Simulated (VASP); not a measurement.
# WS2 (P6_3/mmc) in VASP: a series of runs

Aim: see how the results for WS2 move with the level of theory and the settings. Levels: RPBE+D3(BJ), RPBE+D4. Tasks: relaxation of cell and atoms.

Everything below comes from runs of VASP 6.6.1. Logs are shortened: lines on timing, memory, paths and dates and some standing lists are left out, and cuts for length are marked.

### 1 The cell of the first run

The structure is hexagonal, space group P6_3/mmc (No. 194). Conventional cell: a = 3.180 Å, b = 3.180 Å, c = 12.500 Å, α = 90.00°, β = 90.00°, γ = 120.00°. Within 3.2 Å of W (site symmetry -6m2) lie 6 S at 2.41 Å and 6 W at 3.18 Å. S (site symmetry 3m) has 3 W at 2.41 Å and 7 S at 3.12 to 3.18 Å within 3.2 Å.

### 2 Relaxation of cell and atoms, RPBE+D3(BJ)

The input, INCAR:

```
ALGO = Normal
EDIFF = 1E-6
EDIFFG = -0.01
ENCUT = 600
GGA = RP
IBRION = 2
ISIF = 3
ISMEAR = -1
IVDW = 12
LASPH = True
LCHARG = False
LREAL = False
LWAVE = False
NELM = 80
NSW = 60
PREC = Accurate
SIGMA = 0.05
```

The input, KPOINTS:

```
k-points
0
Gamma
  10 10 3
```

The input, POSCAR:

```
WS2
1.0
    3.1800000000      0.0000000000      0.0000000000
   -1.5900000000      2.7539607840      0.0000000000
    0.0000000000      0.0000000000     12.5000000000
W S
2 4
Direct
    0.6666666667      0.3333333333      0.7500000000
    0.3333333333      0.6666666667      0.2500000000
    0.6666666667      0.3333333333      0.3750000000
    0.3333333333      0.6666666667      0.8750000000
    0.6666666667      0.3333333333      0.1250000000
    0.3333333333      0.6666666667      0.6250000000
```

Potentials or basis: VASP PAW PBE potentials, release 64 (W_sv, S).

Launch:

```console
cat potpaw_PBE.64/W_sv/POTCAR potpaw_PBE.64/S/POTCAR > POTCAR
mpirun -np 1 vasp_std > vasp.out
```

OUTCAR:

```text
EDIFF = 1E-6
   EDIFFG = -0.01
   ENCUT = 600
   GGA = RP
   IBRION = 2
   ISIF = 3
   ISMEAR = -1
   IVDW = 12
   LASPH = True
   LREAL = False
   NELM = 80
   NSW = 60
   PREC = Accurate
 IVDW          = 12

 ion  position               nearest neighbor table
   1  0.667  0.333  0.750-   4 2.41   6 2.41   4 2.41   6 2.41   4 2.41   6 2.41
   2  0.333  0.667  0.250-   3 2.41   5 2.41   3 2.41   5 2.41   3 2.41   5 2.41
   3  0.667  0.333  0.375-   2 2.41   2 2.41   2 2.41
   4  0.333  0.667  0.875-   1 2.41   1 2.41   1 2.41
   5  0.667  0.333  0.125-   2 2.41   2 2.41   2 2.41
   6  0.333  0.667  0.625-   1 2.41   1 2.41   1 2.41

  LATTYP: Found a hexagonal cell.
 ALAT       =     3.1800000000
 C/A-ratio  =     3.9308176101

  Lattice vectors:

 A1 = (   3.1800000000,   0.0000000000,   0.0000000000)
 A2 = (  -1.5900000000,   2.7539607840,   0.0000000000)
 A3 = (   0.0000000000,   0.0000000000,  12.5000000000)

Analysis of symmetry for initial positions (statically):
=====================================================================
 Subroutine PRICEL returns:
 Original cell was already a primitive cell.

 Routine SETGRP: Setting up the symmetry group for a
 hexagonal supercell.

 Subroutine GETGRP returns: Found 24 space group operations
 (whereof 12 operations were pure point group operations)
 out of a pool of 24 trial point group operations.

The static configuration has the point symmetry D_3d.
 The point group associated with its full space group is D_6h.

Analysis of symmetry for dynamics (positions and initial velocities):
=====================================================================
 Subroutine PRICEL returns:
 Original cell was already a primitive cell.

 Routine SETGRP: Setting up the symmetry group for a
 hexagonal supercell.

 Subroutine GETGRP returns: Found 24 space group operations
 (whereof 12 operations were pure point group operations)
 out of a pool of 24 trial point group operations.

The dynamic configuration has the point symmetry D_3d.
 The point group associated with its full space group is D_6h.

 Subroutine INISYM returns: Found 24 space group operations
 (whereof 12 operations are pure point group operations),
 and found     1 'primitive' translations

----------------------------------------------------------------------------------------

                                     Primitive cell

  volume of cell :     109.4699

  direct lattice vectors                    reciprocal lattice vectors
     3.180000000  0.000000000  0.000000000     0.314465409  0.181556688  0.000000000
    -1.590000000  2.753960784  0.000000000     0.000000000  0.363113377  0.000000000
     0.000000000  0.000000000 12.500000000     0.000000000  0.000000000  0.080000000

  length of vectors
     3.180000000  3.180000000 12.500000000     0.363113377  0.363113377  0.080000000

  position of ions in fractional coordinates (direct lattice)
     0.666666667  0.333333333  0.750000000
     0.333333333  0.666666667  0.250000000
     0.666666667  0.333333333  0.375000000
     0.333333333  0.666666667  0.875000000
     0.666666667  0.333333333  0.125000000
     0.333333333  0.666666667  0.625000000

  ion indices of the primitive-cell ions
   primitive index   ion index
                 1           1
                 2           2
                 3           3
                 4           4
                 5           5
                 6           6

----------------------------------------------------------------------------------------

 KPOINTS: k-points

Automatic generation of k-mesh.
 Grid dimensions read from file:
 generate k-points for:   10   10    3

 Generating k-lattice:

  Cartesian coordinates                     Fractional coordinates (reciprocal lattice)
     0.031446541  0.018155669  0.000000000     0.100000000  0.000000000  0.000000000
     0.000000000  0.036311338  0.000000000     0.000000000  0.100000000  0.000000000
     0.000000000  0.000000000  0.026666667     0.000000000  0.000000000  0.333333333

  Length of vectors
     0.036311338  0.036311338  0.026666667

  Shift w.r.t. Gamma in fractional coordinates (k-lattice)
     0.000000000  0.000000000  0.000000000

 Subroutine IBZKPT returns following result:
 ===========================================

 Found     28 irreducible k-points:

 Following reciprocal coordinates:
            Coordinates               Weight
  0.000000  0.000000  0.000000      1.000000
  0.100000  0.000000  0.000000      6.000000
  0.200000  0.000000  0.000000      6.000000
  0.300000 -0.000000  0.000000      6.000000
  0.400000  0.000000  0.000000      6.000000
  0.500000  0.000000  0.000000      3.000000
[... 16 lines left out ...]
  0.300000  0.100000  0.333333     24.000000
  0.400000  0.100000  0.333333     24.000000
 [... further k-points ...]
   k-points           NKPTS =     28   k-points in BZ     NKDIM =     28   number of bands    NBANDS=     31
   number of dos      NEDOS =    301   number of ions     NIONS =      6
   total plane-waves  NPLWV =  78400
   dimension x,y,z NGX =    28 NGY =   28 NGZ =  100
   dimension x,y,z NGXF=    56 NGYF=   56 NGZF=  200
   ions per type =               2   4
   NGX,Y,Z   is equivalent  to a cutoff of  14.64, 14.64, 13.30 a.u.
   NGXF,Y,Z  is equivalent  to a cutoff of  29.28, 29.28, 26.60 a.u.
 SYSTEM =  unknown system
   PREC   = accura    normal or accurate (medium, high low for compatibility)
   ISTART =      0    job   : 0-new  1-cont  2-samecut
   ICHARG =      2    charge: 1-file 2-atom 10-const
   ISPIN  =      1    spin polarized calculation?
   LNONCOLLINEAR =      F non collinear calculations
   LSORBIT =      F    spin-orbit coupling
   LASPH  =      T    aspherical Exc in radial PAW
   ENCUT  =  600.0 eV  44.10 Ry    6.64 a.u.   6.35  6.35 24.97*2*pi/ulx,y,z
   NELM   =     80;   NELMIN=  2; NELMDL= -5     # of ELM steps
   EDIFF  = 0.1E-05   stopping-criterion for ELM
   LREAL  =      F    real-space projection
   EDIFFG = -.1E-01   stopping-criterion for IOM
   NSW    =     60    number of steps for IOM
   IBRION =      2    ionic relax: 0-MD 1-quasi-New 2-CG
   NFREE  =      1    steps in history (QN), initial steepest desc. (CG)
   ISIF   =      3    stress and relaxation
   ISYM   =      2    0-nonsym 1-usesym 2-fastsym
   POTIM  = 0.5000    time-step for ionic-motion
   TEBEG  =    0.0;   TEEND  =   0.0 temperature during run
   PSTRESS=    0.0 pullay stress
   NELECT =      52.0000    total number of electrons
   NUPDOWN=      -1.0000    fix difference up-down
   EMIN   =  10.00;   EMAX   =-10.00  energy-range for DOS
   EFERMI =   0.00;   METHOD = LEGACY
   ISMEAR =    -1;   SIGMA  =   0.05  broadening in eV -4-tet -1-fermi 0-gaus
   EFERMI_NEDOS =   21; number of points for ismear=-14 and -15
   IALGO  =     38    algorithm
   IMIX   =      4    mixing-type and parameters
     AMIX     =   0.40;   BMIX     =  1.00
     AMIX_MAG =   1.60;   BMIX_MAG =  1.00
  volume/ion in A,a.u.               =      18.24       123.12
  Fermi-wavevector in a.u.,A,eV,Ry     =   1.277353  2.413847 22.199688  1.631631
  Thomas-Fermi vector in A             =   2.409958
   LORBIT       =      0    0 simple, 1 ext, 2 COOP (PROOUT), +10 PAW based schemes
   GGA     = RP    functional components
   LHFCALC =     F    Hartree Fock is set to
   AEXX    =    0.0000 exact exchange contribution
   IVDW    =    12    specifies the selected vdW correction
   LEPSILON=     F    determine dielectric tensor
   LRPA    =     F    only Hartree local field effects (RPA)
 conjugate gradient relaxation of ions
 non-spin polarized calculation
  energy-cutoff  :      600.00
  volume of cell :      109.47
 maximum number of plane-waves:      3691
 NGX is ok and might be reduce to    28
   NGX = 13   NGY = 13   NGZ = 49

--------------------------------------- Ionic step        1  -------------------------------------------

 number of electron      51.9999998 magnetization

 Free energy of the ion-electron system (eV)
  ---------------------------------------------------
  ext. energy  EPLUGINS =         0.00000000
  ---------------------------------------------------
  free energy    TOTEN  =       -44.74118464 eV

  energy without entropy =      -44.74118440  energy(sigma->0) =      -44.74118452

------------------------ aborting loop because EDIFF is reached ----------------------------------------

 Edisp (eV)  -12.45664

 E8    (eV) :    -8.0954

  FORCE on cell =-STRESS in cart. coord.  units (eV):
  Direction    XX          YY          ZZ          XY          YZ          ZX
  --------------------------------------------------------------------------------------
  -------------------------------------------------------------------------------------
  Total     -11.88645   -11.88645    -5.25935     0.00000     0.00000     0.00000
  in kB    -173.96743  -173.96743   -76.97467     0.00000     0.00000     0.00000
  external pressure =     -141.64 kB  Pullay stress =        0.00 kB
[... 111 lines left out ...]
  FREE ENERGIE OF THE ION-ELECTRON SYSTEM (eV)
  ---------------------------------------------------
  free  energy   TOTEN  =       -57.6861342980 eV

  energy  without entropy=      -57.6861341029  energy(sigma->0) =      -57.68613420

 E-fermi :   9.4824     XC(G=0): -11.5886

 val. band max:        9.0504951628   @ k =   0.0000   0.0000   0.0000
 cond. band min:      10.0055290230   @ k =   0.2000   0.2000   0.0000
 fundamental gap:      0.9550338602
 Fermi energy:         9.4824152936

 k-point     1 :       0.0000    0.0000    0.0000
  band No.  band energies     occupation
      1     -65.1656      2.00000
      2     -65.1656      2.00000
      3     -29.5716      2.00000
      4     -29.5715      2.00000
      5     -29.1895      2.00000
      6     -29.1895      2.00000
[... 805 lines left out ...]
     30      12.5883      0.00000
     31      12.9371      0.00000

 [... further k-points ...]

[... ionic steps 4 to 13 ...]

--------------------------------------- Ionic step       14  -------------------------------------------

 number of electron      51.9999999 magnetization

------------------------ aborting loop because EDIFF is reached ----------------------------------------

 Edisp (eV)  -15.09237

 E8    (eV) :    -9.7102
[... 77 lines left out ...]
  energy  without entropy=      -58.1727348792  energy(sigma->0) =      -58.17284979

--------------------------------------- Ionic step       16  -------------------------------------------

 number of electron      52.0000001 magnetization

 Free energy of the ion-electron system (eV)
  ---------------------------------------------------
  ext. energy  EPLUGINS =         0.00000000
  ---------------------------------------------------
  free energy    TOTEN  =       -42.93902559 eV

  energy without entropy =      -42.93879148  energy(sigma->0) =      -42.93890853

 E-fermi :  10.5967     XC(G=0): -12.0749

 val. band max:       10.4592000410   @ k =   0.0000   0.0000   0.0000
 cond. band min:      10.8212024379   @ k =   0.2000   0.2000   0.0000
 fundamental gap:      0.3620023969
 Fermi energy:        10.5966697430

 k-point     1 :       0.0000    0.0000    0.0000
  band No.  band energies     occupation
      1     -64.2208      2.00000
      2     -64.2208      2.00000
      3     -28.6165      2.00000
      4     -28.6161      2.00000
      5     -28.2453      2.00000
      6     -28.2453      2.00000
[... 805 lines left out ...]
     30      13.4410      0.00000
     31      13.9242      0.00000

 [... further k-points ...]

------------------------ aborting loop because EDIFF is reached ----------------------------------------

 Edisp (eV)  -15.23394

 E8    (eV) :    -9.7957

  FORCE on cell =-STRESS in cart. coord.  units (eV):
  Direction    XX          YY          ZZ          XY          YZ          ZX
  --------------------------------------------------------------------------------------
  -------------------------------------------------------------------------------------
  Total      -0.05804    -0.05804     0.00830    -0.00000     0.00000    -0.00000
  in kB      -1.05995    -1.05995     0.15150    -0.00000     0.00000    -0.00000
  external pressure =       -0.66 kB  Pullay stress =        0.00 kB
[... 21 lines left out ...]
  FREE ENERGIE OF THE ION-ELECTRON SYSTEM (eV)
  ---------------------------------------------------
  free  energy   TOTEN  =       -58.1729637673 eV

  energy  without entropy=      -58.1727296577  energy(sigma->0) =      -58.17284671

 reached required accuracy - stopping structural energy minimisation
```

Run time: 11 min. Hardware: 1 thread of Intel Xeon 6975P-C (Granite Rapids), shared host; peak memory 0.34 GiB.

Results:

```yaml
Free_energy: -58.1730 eV
Relaxed_volume: 14.62 Å³/atom
Relaxed_cell: a = 3.005 Å, b = 3.005 Å, c = 11.222 Å, α = 90.00°, β = 90.00°, γ = 120.00°
Space_group_after_relaxing_to_0.1_Å: P6_3/mmc (No. 194)
Energy_gained_by_relaxing: 162.5 meV/atom
Ionic_steps: 16
Pressure_after_relaxing: -0.1 GPa
Largest_force_after_relaxing: 0.006 eV/Å
Band_gap_on_the_k_mesh: 0.36 eV (least direct gap 1.71 eV)
Dispersion_energy_per_atom: -2.539 eV
```

Forces in eV/Å, atoms in the order of the input:
```
W    0.000  0.000  0.000
W    0.000  0.000  0.000
S    0.000  0.000 -0.006
S    0.000  0.000 -0.006
S    0.000  0.000  0.006
S    0.000  0.000  0.006
```

The path:
```csv
step,energy change (eV),largest force (eV/Å),pressure (GPa),volume (Å³)
1,0.0000,0.3398,-14.16,109.47
2,1.4093,5.3421,46.43,85.76
3,-0.4883,1.1889,-0.09,100.76
4,-0.4897,1.2620,0.64,100.40
5,-0.6350,0.0136,-1.04,97.48
6,-0.6527,0.2831,-0.74,98.20
7,-0.6924,0.3254,-0.47,97.02
8,-0.8105,0.4686,0.76,93.48
9,-0.9331,0.6816,5.71,86.49
10,-0.9440,0.5571,5.00,86.39
11,-0.9580,0.1862,2.99,86.06
12,-0.9629,0.1572,2.51,86.32
13,-0.9725,0.0695,1.10,87.08
14,-0.9711,0.1117,-1.53,88.61
15,-0.9751,0.0102,-0.11,87.77
16,-0.9751,0.0061,-0.07,87.74
```

Final structure:
```cif
data_structure
_symmetry_space_group_name_H-M 'P 1'
_symmetry_Int_Tables_number 1
_cell_length_a 3.0045
_cell_length_b 3.0045
_cell_length_c 11.2225
_cell_angle_alpha 90.000
_cell_angle_beta 90.000
_cell_angle_gamma 120.000
_cell_volume 87.74
loop_
_atom_site_label
_atom_site_type_symbol
_atom_site_fract_x
_atom_site_fract_y
_atom_site_fract_z
_atom_site_occupancy
W1 W 0.66667 0.33333 0.75000 1
W2 W 0.33333 0.66667 0.25000 1
S1 S 0.66667 0.33333 0.39263 1
S2 S 0.33333 0.66667 0.89263 1
S3 S 0.66667 0.33333 0.10737 1
S4 S 0.33333 0.66667 0.60737 1
```

Caveat: the volume moved by over 15 % at a fixed basis, so the end points are rough; the dispersion term is far too large for a dense solid, which distorts pressure and volume; the PAW data sets were made with another functional, which shifts forces and pressure a little; spin-orbit coupling is left out, which moves the levels of the heavy elements.

### 3 Relaxation of cell and atoms, RPBE+D4

The input, INCAR:

```
SYSTEM = WS2
ALGO = Normal
EDIFF = 1E-7
EDIFFG = -0.01
ENCUT = 600
GGA = RP
IBRION = 2
ISIF = 3
ISMEAR = -1
IVDW = 13
LASPH = .TRUE.
LCHARG = .FALSE.
LREAL = .FALSE.
LWAVE = .FALSE.
NELM = 80
NSW = 60
PREC = Accurate
SIGMA = 0.05
```

The input, KPOINTS:

```
k-points
0
G
  10 10 3
  0 0 0
```

POSCAR is that of step 2.

Potentials or basis: VASP PAW PBE potentials, release 64 (W_sv, S).

Launch:

```console
cat potpaw_PBE.64/W_sv/POTCAR potpaw_PBE.64/S/POTCAR > POTCAR
mpirun -np 1 vasp_std > vasp.out
```

It took 12 min on 1 thread of Intel Xeon 6975P-C (Granite Rapids), shared host; peak memory 0.33 GiB.

It converged, with:

```yaml
Free_energy: -49.9829 eV
Relaxed_volume: 16.73 Å³/atom
Relaxed_cell: a = 3.133 Å, b = 3.133 Å, c = 11.808 Å, α = 90.00°, β = 90.00°, γ = 120.00°
Space_group_after_relaxing_to_0.1_Å: P6_3/mmc (No. 194)
Energy_gained_by_relaxing: 20.4 meV/atom
Ionic_steps: 15
Pressure_after_relaxing: 0.1 GPa
Largest_force_after_relaxing: 0.009 eV/Å
Band_gap_on_the_k_mesh: 0.85 eV (least direct gap 2.17 eV)
Dispersion_energy_per_atom: -0.936 eV
```

Forces in eV/Å, atoms in the order of the input:
```
W    0.000  0.000  0.000
W    0.000  0.000  0.000
S    0.000  0.000 -0.009
S    0.000  0.000 -0.009
S    0.000  0.000  0.009
S    0.000  0.000  0.009
```

The path:
```csv
step,energy change (eV),largest force (eV/Å),pressure (GPa),volume (Å³)
1,0.0000,0.1791,-3.04,109.47
2,-0.0062,0.7461,4.42,104.07
3,-0.0347,0.4693,0.70,106.59
4,-0.0517,0.0145,-0.67,105.75
5,-0.0531,0.0878,-0.38,105.93
6,-0.0691,0.0826,-0.32,105.06
7,-0.1078,0.0644,0.08,102.42
8,-0.0916,0.0323,2.03,97.17
9,-0.1194,0.0986,0.78,100.76
10,-0.1209,0.0831,0.99,100.03
11,-0.0812,0.5695,-4.33,101.67
12,-0.1226,0.0274,0.07,100.30
13,-0.1226,0.0226,0.11,100.29
14,-0.1226,0.0107,0.04,100.50
15,-0.1227,0.0095,0.09,100.37
```

Final structure:
```yaml
crystal:
  lattice:
    - [3.13298, 0.00000, 0.00000]
    - [-1.56649, 2.71324, 0.00000]
    - [0.00000, 0.00000, 11.80779]
  atoms:
    - { symbol: W, position: [0.66667, 0.33333, 0.75000] }
    - { symbol: W, position: [0.33333, 0.66667, 0.25000] }
    - { symbol: S, position: [0.66667, 0.33333, 0.38389] }
    - { symbol: S, position: [0.33333, 0.66667, 0.88389] }
    - { symbol: S, position: [0.66667, 0.33333, 0.11611] }
    - { symbol: S, position: [0.33333, 0.66667, 0.61611] }
```

Levels at points of the mesh, in eV from the valence-band top:
| k point | band 24 | band 25 | band 26 | band 27 | band 28 | band 29 |
| --- | --- | --- | --- | --- | --- | --- |
| (0.00, 0.00, 0.00) | -1.45 | -1.27 | 0.00 | 2.16 | 2.16 | 2.22 |
| (0.50, 0.00, 0.00) | -1.94 | -1.77 | -1.64 | 2.32 | 2.39 | 2.50 |

Caveat: the PAW data sets were made with another functional, which shifts forces and pressure a little; spin-orbit coupling is left out, which moves the levels of the heavy elements. A k mesh can miss the band edges.
